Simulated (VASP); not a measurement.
Runs of VASP 6.6.1 on Mg. The structure is that of space group Im-3m (No. 229), or close to it. The cells are those of the table. This isn't the form of Mg at room conditions, which is hcp.

```csv
level,cell,k mesh,cutoff (eV),gap on the mesh (eV),pressure (GPa)
r2SCAN,"a = 3.081 Å, angles 109.5°, 1 atom",16 × 16 × 16,660,none,-0.3
r2SCAN,"a = 3.092 Å, angles 109.5°, 1 atom",16 × 16 × 16,660,none,-0.7
r2SCAN,"a = 3.096 Å, angles 109.5°, 1 atom",16 × 16 × 16,660,none,(a)
PBE,"a = 3.096 Å, angles 109.5°, 1 atom",8 × 8 × 8,600,none,-0.1
```

Alike in all rows: task single point; potentials or basis VASP PAW PBE potentials, release 64 (Mg); no spin polarisation; smearing gaussian 0.05 eV.

Problem. Fill in the values left out.

Solution. (a) -0.8.

Caveats: the PAW data sets were made with another functional, which shifts forces and pressure a little (at least some runs).

A gap of «none» marks levels without a gap at the run's occupations.

Wall times: PBE single point, 6.4 s; r2SCAN single point (3 runs), 67 to 79 s each. They ran on one MPI rank of Intel Xeon Platinum 8375C (Ice Lake). Launch command: `mpirun -np 1 vasp_std > vasp.out`. The times give a sense of scale, and aren't a controlled comparison. The hosts were shared with other jobs.
